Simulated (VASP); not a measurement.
Wanted: the native input for a VASP 6.6.1 run.

* Task: single point
* Functional: PBE
* Potentials or basis: VASP PAW PBE potentials, release 64 (Ni)
* Cutoff: 520 eV
* k mesh: 22 × 22 × 22
* Occupations: gaussian, width 0.05 eV
* Spin: collinear spin, ferromagnetic start
* Starting moments: [0.76] μB
* Dipole correction: no
* k mesh for the DOS: 33 × 33 × 33
* Occupations for the DOS: tetrahedron
* Further INCAR settings: ALGO = Fast; EDIFF = 1e-06; NBANDS = 15

Crystal: Ni.

```xyz
1
Lattice="0.0000 1.7593 1.7593 1.7593 0.0000 1.7593 1.7593 1.7593 0.0000" Properties=species:S:1:pos:R:3 pbc="T T T"
Ni    0.0000    0.0000    0.0000
```

One way to write it, as run:

POSCAR

```
Ni
1.0
    0.0000000000      1.7593096198      1.7593096198
    1.7593096198      0.0000000000      1.7593096198
    1.7593096198      1.7593096198      0.0000000000
Ni
1
Direct
    0.0000000000      0.0000000000      0.0000000000
```

INCAR.step1

```
ALGO = Fast
EDIFF = 1E-6
ENCUT = 520
GGA = PE
ISIF = 2
ISMEAR = 0
ISPIN = 2
LASPH = True
LCHARG = True
LMAXMIX = 4
LREAL = False
LWAVE = False
MAGMOM = 0.76
NBANDS = 15
NELM = 150
PREC = Accurate
SIGMA = 0.05
```

KPOINTS.step1

```
k-points
0
Gamma
  22 22 22
```

INCAR.step2

```
ALGO = Fast
EDIFF = 1E-6
ENCUT = 520
GGA = PE
ICHARG = 11
ISIF = 2
ISMEAR = -5
ISPIN = 2
LASPH = True
LCHARG = False
LMAXMIX = 4
LORBIT = 10
LREAL = False
LWAVE = False
MAGMOM = 0.76
NBANDS = 15
NEDOS = 1001
NELM = 150
PREC = Accurate
SIGMA = 0.05
```

KPOINTS.step2

```
k-points
0
Gamma
  33 33 33
```

Potentials or basis: VASP PAW PBE potentials, release 64 (Ni).

Command:

```bash
$ cat potpaw_PBE.64/Ni/POTCAR > POTCAR
$ cp INCAR.step1 INCAR
$ cp KPOINTS.step1 KPOINTS
$ mpirun -np 1 vasp_std > vasp.out
$ cp INCAR.step2 INCAR
$ cp KPOINTS.step2 KPOINTS
$ mpirun -np 1 vasp_std > vasp.out
```

Results of the run:

```json
{"Net moment": "0.65 μB per cell", "Site moments": "Ni +0.64 μB", "Valence electrons inside the program's atomic spheres": "Ni 9.31"}
```

It took 110 s on 1 thread of Intel(R) Xeon(R) 6975P-C (Granite Rapids), on a shared host, peak memory 0.34 GiB.
